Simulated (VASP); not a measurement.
Input of a VASP 6.6.1 run:

Contents of INCAR:

```
  PREC = Accurate
  ENCUT = 500
  EDIFF = 1E-6
  ISMEAR = 0
  SIGMA = 0.1
  LREAL = False
  LASPH = True
  NELM = 200
  ALGO = Normal
  ISIF = 2
  LWAVE = False
  LCHARG = False
  ISPIN = 2
  MAGMOM = 1 1 1 1 0 1
  LORBIT = 11
  LMAXMIX = 4
  GGA = PE
  NBANDS = 49
  GGA_COMPAT = False
```

KPOINTS

```
Automatic mesh
0
Gamma
  4 4 4
```

POSCAR

```
Zr4GePd
1.0
    0.0000000000      3.9593520286      3.9593520286
    3.9593520286      0.0000000000      3.9593520286
    3.9593520286      3.9593520286      0.0000000000
Zr Ge Pd
4 1 1
Direct
    0.6245375869      0.6245375869      0.1263872392
    0.6245375869      0.1263872392      0.6245375869
    0.1263872392      0.6245375869      0.6245375869
    0.6245375869      0.6245375869      0.6245375869
    0.2500000000      0.2500000000      0.2500000000
    0.0000000000      0.0000000000      0.0000000000
```

Potentials or basis: VASP PAW PBE potentials, release 64 (Zr_sv, Ge_d, Pd).

The run is started by

```sh
$ cat potpaw_PBE.64/Zr_sv/POTCAR potpaw_PBE.64/Ge_d/POTCAR potpaw_PBE.64/Pd/POTCAR > POTCAR
$ mpirun -np 1 vasp_std > vasp.out
```

**Question.** What does it give for the band gap on the k mesh?

**Answer.** Zero (filled and empty bands overlap).

**Question.** Predict the pressure.

**Answer.** 0.2 GPa.

**Question.** Estimate the largest force.

**Answer.** 0.005 eV/Å.

Forces in eV/Å, atoms in the order of the input:
```
Zr  -0.003 -0.003  0.003
Zr  -0.003  0.003 -0.003
Zr   0.003 -0.003 -0.003
Zr   0.003  0.003  0.003
Ge   0.000  0.000  0.000
Pd   0.000  0.000  0.000
```

Cost: the PBE single point behind this (6 atoms in its input) took 2.8 min (wall time) on one MPI rank of Intel Xeon 8481C. The host was shared with other jobs, which can slow a run.
